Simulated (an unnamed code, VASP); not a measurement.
**One calculation of Cd4S3, two programs**

```xyz
7
Lattice="4.1723 -0.0004 -0.0613 -2.0859 3.6139 0.0136 -1.8716 -1.1430 13.1990" Properties=species:S:1:pos:R:3 pbc="T T T"
Cd    1.0306    2.9756    5.8775
Cd    0.9818    0.5510    2.4149
Cd    1.0801    0.5826    9.3200
Cd   -0.9434   -0.6059   12.8471
S     1.0435    0.5707    6.7784
S     0.9953    2.9645    3.3324
S    -0.9926   -0.6175   10.2581
```

Change from the starting cell: the structure that the rattled cell fell into.

Alike in both runs: functional PBE; k mesh 8 × 8 × 2; occupations gaussian, width 0.02 eV; no spin polarisation.

The unnamed code relaxed the structure, and its values are those at the end. VASP's run is a single point on that final structure, the one shown.

|  | VASP | unnamed code |
| --- | --- | --- |
| version | VASP 6.6.1 | unnamed code |
| potentials or method | VASP PAW PBE potentials, release 64 (Cd, S) | scalar-relativistic, plane waves, PAW |
| plane-wave cutoff (eV) | 520 | 420 |
| valence electrons in the cell | 66 | 98 |

|  | VASP | unnamed code | unnamed code less VASP |
| --- | --- | --- | --- |
| gap on the k mesh at the Fermi level (eV) | 0.80 | 0.80 | +0.002 |
| least direct gap on the mesh (eV) | 0.94 | 0.94 | +0.002 |
| pressure (GPa) | 0.3 | 0.0 | -0.25 |

VASP's potentials hold 66 valence electrons a cell and the unnamed code's 98, so a difference there can come from the potentials and not from the codes.

How long it took:

- unnamed code: 7.4 min of wall time on 1 thread of an Arm Neoverse V2, started by `dft run input.yaml --threads 1 --pin off --max-ram 2560MiB --backend cpu --events-out ev --progress --plain --runs-dir out`.

Each time is that of a single run on a host shared with other jobs, which can slow it. The unnamed code's time covers its whole relaxation, of 8 steps. The unnamed code was a development build. These times show the scale of the cost.
